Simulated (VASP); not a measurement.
# Al2O3 (R3m) in VASP: further runs, part 2 of 2

VASP 6.6.1. The steps go on from the part before.

## (4) Single point, PBEsol+D3(BJ)

This run uses another cell than the first one, of 8.88 Å³/atom.

INCAR reads:

```
ALGO = Normal
EDIFF = 1E-6
ENCUT = 600
GGA = PS
GGA_COMPAT = False
ISIF = 2
ISMEAR = 0
IVDW = 12
LASPH = True
LCHARG = True
LELF = True
LREAL = False
LVHAR = True
LWAVE = False
NBANDS = 20
NELM = 120
PREC = Accurate
SIGMA = 0.05
```

KPOINTS reads:

```
k-points
0
Gamma
  7 7 7
```

POSCAR reads:

```
Al2O3
1.0
    1.4908373800      0.8607352533      5.7667140000
   -1.4908373800      0.8607352533      5.7667140000
    0.0000000000     -1.7214715000      5.7667140000
Al O
2 3
Direct
    0.8070610000      0.8070610000      0.8070610000
    0.3067400000      0.3067400000      0.3067400000
    0.9718270000      0.9718270000      0.9718270000
    0.4178760000      0.4178760000      0.4178760000
    0.1934950000      0.1934950000      0.1934950000
```

Potentials or basis: VASP PAW PBE potentials, release 64 (Al, O).

Started as:

```
> cat potpaw_PBE.64/Al/POTCAR potpaw_PBE.64/O/POTCAR > POTCAR
> mpirun -np 1 vasp_std > vasp.out
```

OUTCAR:

```text
EDIFF = 1E-6
   ENCUT = 600
   GGA = PS
   ISIF = 2
   ISMEAR = 0
   IVDW = 12
   LASPH = True
   LREAL = False
   NELM = 120
   PREC = Accurate
 IVDW          = 12

 ion  position               nearest neighbor table
   1  0.807  0.807  0.807-   5 1.95   5 1.95   5 1.95   4 1.97   4 1.97   4 1.97   2 3.35   2 3.35
                             2 3.35   2 3.36   2 3.36   2 3.36
   2  0.307  0.307  0.307-   3 1.72   3 1.72   3 1.72   4 1.92   5 1.96   1 3.35   1 3.35   1 3.35
                             1 3.36   1 3.36   1 3.36
   3  0.972  0.972  0.972-   2 1.72   2 1.72   2 1.72
   4  0.418  0.418  0.418-   2 1.92   1 1.97   1 1.97   1 1.97
   5  0.193  0.193  0.193-   1 1.95   1 1.95   1 1.95   2 1.96

  LATTYP: Found a trigonal (rhomboedric) cell.
 ALAT       =     6.0181767694
 COS(alpha) =     0.8772671517

  Lattice vectors:

 A1 = (   1.4908373800,   0.8607352533,   5.7667140000)
 A2 = (  -1.4908373800,   0.8607352533,   5.7667140000)
 A3 = (   0.0000000000,  -1.7214715000,   5.7667140000)

Analysis of symmetry for initial positions (statically):
=====================================================================
 Subroutine PRICEL returns:
 Original cell was already a primitive cell.

 Routine SETGRP: Setting up the symmetry group for a
 trigonal (rhombohedral) supercell.

 Subroutine GETGRP returns: Found  6 space group operations
 (whereof  6 operations were pure point group operations)
 out of a pool of 12 trial point group operations.

The static configuration has the point symmetry C_3v.

Analysis of symmetry for dynamics (positions and initial velocities):
=====================================================================
 Subroutine PRICEL returns:
 Original cell was already a primitive cell.

 Routine SETGRP: Setting up the symmetry group for a
 trigonal (rhombohedral) supercell.

 Subroutine GETGRP returns: Found  6 space group operations
 (whereof  6 operations were pure point group operations)
 out of a pool of 12 trial point group operations.

The dynamic configuration has the point symmetry C_3v.

 Subroutine INISYM returns: Found  6 space group operations
 (whereof  6 operations are pure point group operations),
 and found     1 'primitive' translations

----------------------------------------------------------------------------------------

                                     Primitive cell

  volume of cell :      44.3997

  direct lattice vectors                    reciprocal lattice vectors
     1.490837380  0.860735253  5.766714000     0.335381985  0.193632830  0.057803005
    -1.490837380  0.860735253  5.766714000    -0.335381985  0.193632830  0.057803005
     0.000000000 -1.721471500  5.766714000     0.000000000 -0.387265659  0.057802972

  length of vectors
     6.018176769  6.018176769  6.018177007     0.391555789  0.391555789  0.391555710

  position of ions in fractional coordinates (direct lattice)
     0.807061000  0.807061000  0.807061000
     0.306740000  0.306740000  0.306740000
     0.971827000  0.971827000  0.971827000
     0.417876000  0.417876000  0.417876000
     0.193495000  0.193495000  0.193495000

[... 30 lines left out ...]
 ===========================================

 Found     44 irreducible k-points:

 Following reciprocal coordinates:
            Coordinates               Weight
  0.000000  0.000000  0.000000      1.000000
  0.142857  0.000000  0.000000      6.000000
  0.285714  0.000000  0.000000      6.000000
  0.428571 -0.000000  0.000000      6.000000
  0.142857  0.142857  0.000000      6.000000
  0.285714  0.142857  0.000000     12.000000
[... 16 lines left out ...]
  0.285714  0.285714  0.142857      6.000000
  0.428571  0.285714  0.142857     12.000000
 [... further k-points ...]
   k-points           NKPTS =     44   k-points in BZ     NKDIM =     44   number of bands    NBANDS=     20
   number of dos      NEDOS =    301   number of ions     NIONS =      5
   total plane-waves  NPLWV = 110592
   dimension x,y,z NGX =    48 NGY =   48 NGZ =   48
   dimension x,y,z NGXF=    96 NGYF=   96 NGZF=   96
   ions per type =               2   3
   NGX,Y,Z   is equivalent  to a cutoff of  13.26, 13.26, 13.26 a.u.
   NGXF,Y,Z  is equivalent  to a cutoff of  26.52, 26.52, 26.52 a.u.
 SYSTEM =  unknown system
   PREC   = accura    normal or accurate (medium, high low for compatibility)
   ISTART =      0    job   : 0-new  1-cont  2-samecut
   ICHARG =      2    charge: 1-file 2-atom 10-const
   ISPIN  =      1    spin polarized calculation?
   LNONCOLLINEAR =      F non collinear calculations
   LSORBIT =      F    spin-orbit coupling
   LASPH  =      T    aspherical Exc in radial PAW
   ENCUT  =  600.0 eV  44.10 Ry    6.64 a.u.  12.02 12.02 12.02*2*pi/ulx,y,z
   NELM   =    120;   NELMIN=  2; NELMDL= -5     # of ELM steps
   EDIFF  = 0.1E-05   stopping-criterion for ELM
   LREAL  =      F    real-space projection
   EDIFFG = 0.1E-04   stopping-criterion for IOM
   NSW    =      0    number of steps for IOM
   IBRION =     -1    ionic relax: 0-MD 1-quasi-New 2-CG
   NFREE  =      0    steps in history (QN), initial steepest desc. (CG)
   ISIF   =      2    stress and relaxation
   ISYM   =      2    0-nonsym 1-usesym 2-fastsym
   POTIM  = 0.5000    time-step for ionic-motion
   TEBEG  =    0.0;   TEEND  =   0.0 temperature during run
   PSTRESS=    0.0 pullay stress
   NELECT =      24.0000    total number of electrons
   NUPDOWN=      -1.0000    fix difference up-down
   EMIN   =  10.00;   EMAX   =-10.00  energy-range for DOS
   EFERMI =   0.00;   METHOD = LEGACY
   ISMEAR =     0;   SIGMA  =   0.05  broadening in eV -4-tet -1-fermi 0-gaus
   EFERMI_NEDOS =   21; number of points for ismear=-14 and -15
   IALGO  =     38    algorithm
   IMIX   =      4    mixing-type and parameters
     AMIX     =   0.40;   BMIX     =  1.00
     AMIX_MAG =   1.60;   BMIX_MAG =  1.00
  volume/ion in A,a.u.               =       8.88        59.92
  Fermi-wavevector in a.u.,A,eV,Ry     =   1.333579  2.520098 24.197042  1.778432
  Thomas-Fermi vector in A             =   2.462426
   LORBIT       =      0    0 simple, 1 ext, 2 COOP (PROOUT), +10 PAW based schemes
   GGA     = PS    functional components
   LHFCALC =     F    Hartree Fock is set to
   AEXX    =    0.0000 exact exchange contribution
   IVDW    =    12    specifies the selected vdW correction
   LEPSILON=     F    determine dielectric tensor
   LRPA    =     F    only Hartree local field effects (RPA)
 non-spin polarized calculation
 Gauss-broadening in eV      SIGMA  =   0.05
  energy-cutoff  :      600.00
  volume of cell :       44.40
 maximum number of plane-waves:      1504
   NGX = 23   NGY = 23   NGZ = 23

 number of electron      24.0000000 magnetization

 Free energy of the ion-electron system (eV)
  ---------------------------------------------------
  ext. energy  EPLUGINS =         0.00000000
  ---------------------------------------------------
  free energy    TOTEN  =       -38.76986072 eV

  energy without entropy =      -38.76986072  energy(sigma->0) =      -38.76986072

 E-fermi :   6.6421     XC(G=0): -11.6770

 val. band max:        6.3737438696   @ k =   0.0000   0.0000   0.0000
 cond. band min:      10.7000553144   @ k =   0.0000   0.0000   0.0000
 fundamental gap:      4.3263114449
 Fermi energy:         6.6421034915

 k-point     1 :       0.0000    0.0000    0.0000
  band No.  band energies     occupation
      1     -13.5553      2.00000
      2     -11.7433      2.00000
      3     -10.5373      2.00000
      4       1.2555      2.00000
      5       1.7678      2.00000
      6       2.3934      2.00000
[... 541 lines left out ...]
     19      20.4582      0.00000
     20      20.6627      0.00000

 [... further k-points ...]

------------------------ aborting loop because EDIFF is reached ----------------------------------------

 Edisp (eV)   -0.93004

 E8    (eV) :    -0.5606

  FORCE on cell =-STRESS in cart. coord.  units (eV):
  Direction    XX          YY          ZZ          XY          YZ          ZX
  --------------------------------------------------------------------------------------
  -------------------------------------------------------------------------------------
  Total       1.17185     1.17185    -0.22558     0.00000     0.00000     0.00000
  in kB      42.28652    42.28654    -8.14024     0.00000     0.00000     0.00000
  external pressure =       25.48 kB  Pullay stress =        0.00 kB

 VOLUME and BASIS-vectors are now :
 -----------------------------------------------------------------------------
  energy-cutoff  :      600.00
  volume of cell :       44.40
      direct lattice vectors                 reciprocal lattice vectors
     1.490837380  0.860735253  5.766714000     0.335381985  0.193632830  0.057803005
    -1.490837380  0.860735253  5.766714000    -0.335381985  0.193632830  0.057803005
     0.000000000 -1.721471500  5.766714000     0.000000000 -0.387265659  0.057802972

 POSITION                                       TOTAL-FORCE (eV/Angst)
 -----------------------------------------------------------------------------------
      0.00000     -0.00000     13.96227         0.000000      0.000000     -0.048085
      0.00000     -0.00000      5.30665         0.000000     -0.000000      0.015491
      0.00000     -0.00000     16.81275         0.000000      0.000000     -0.012772
      0.00000     -0.00000      7.22931         0.000000      0.000000     -0.081704
      0.00000     -0.00000      3.34749         0.000000     -0.000000      0.127070
 -----------------------------------------------------------------------------------
    total drift:                               -0.000000      0.000030     -0.000107

  FREE ENERGIE OF THE ION-ELECTRON SYSTEM (eV)
  ---------------------------------------------------
  free  energy   TOTEN  =       -39.6998994496 eV

  energy  without entropy=      -39.6998994496  energy(sigma->0) =      -39.69989945
```

OSZICAR:

```text
N       E                     dE             d eps       ncg     rms          rms(c)
DAV:   1     0.927995812811E+02    0.92800E+02   -0.13580E+04  1760   0.125E+03
DAV:   2    -0.378155919139E+02   -0.13062E+03   -0.12763E+03  2064   0.256E+02
DAV:   3    -0.429956928224E+02   -0.51801E+01   -0.51629E+01  2320   0.504E+01
DAV:   4    -0.430233337846E+02   -0.27641E-01   -0.27638E-01  2172   0.406E+00
DAV:   5    -0.430236004937E+02   -0.26671E-03   -0.26671E-03  2276   0.399E-01    0.124E+01
DAV:   6    -0.388445258621E+02    0.41791E+01   -0.12426E+01  2032   0.248E+01    0.470E+00
DAV:   7    -0.387968314643E+02    0.47694E-01   -0.33911E-01  2076   0.387E+00    0.240E+00
DAV:   8    -0.387706424989E+02    0.26189E-01   -0.31061E-02  2180   0.181E+00    0.721E-01
DAV:   9    -0.387695878423E+02    0.10547E-02   -0.75641E-03  2208   0.736E-01    0.219E-01
DAV:  10    -0.387698939771E+02   -0.30613E-03   -0.69347E-04  2096   0.197E-01    0.667E-02
DAV:  11    -0.387698562019E+02    0.37775E-04   -0.11523E-04  2208   0.999E-02    0.379E-02
DAV:  12    -0.387698609067E+02   -0.47048E-05   -0.25319E-05  2048   0.405E-02    0.513E-03
DAV:  13    -0.387698607174E+02    0.18925E-06   -0.11009E-06  1700   0.960E-03
   1 F= -.39699899E+02 E0= -.39699899E+02  d E =-.253797E-16
```

Run time: 3.1 min. Hardware: 1 thread of AMD EPYC 7R43 (Zen 3), shared host; peak memory 0.26 GiB.

Results:

```yaml
Free_energy: -39.6999 eV
Pressure: 2.5 GPa
Largest_force: 0.127 eV/Å
Band_gap_on_the_k_mesh: 4.33 eV
Dispersion_energy_per_atom: -0.186 eV
```

Forces in eV/Å, atoms in the order of the input:
```
Al   0.000  0.000 -0.048
Al   0.000  0.000  0.015
O    0.000  0.000 -0.013
O    0.000  0.000 -0.082
O    0.000  0.000  0.127
```

Caveat: the PAW data sets were made with another functional, which shifts forces and pressure a little; an odd mesh through Γ misses points on the zone boundary, where band edges can lie.

## (5) Overview

```csv
cell,gap on the mesh (eV),pressure (GPa),largest force (eV/Å)
"a = 6.012 Å, angles 28.3°, 5 atoms",4.62,10.0,0.28
"a = 6.015 Å, angles 28.5°, 5 atoms",4.47,6.2,0.20
"a = 6.018 Å, angles 28.7°, 5 atoms",4.33,2.5,0.13
```

Alike in all rows: task single point; level PBEsol+D3(BJ); potentials or basis VASP PAW PBE potentials, release 64 (Al, O); no spin polarisation; k mesh 7 × 7 × 7; cutoff (eV) 600; smearing gaussian 0.05 eV.

Caveats: the PAW data sets were made with another functional, which shifts forces and pressure a little; an odd mesh through Γ misses points on the zone boundary, where band edges can lie; the cell stands under pressure (at least some runs).

Total energies depend on the potentials used, so only differences within one code and one set of settings carry meaning.
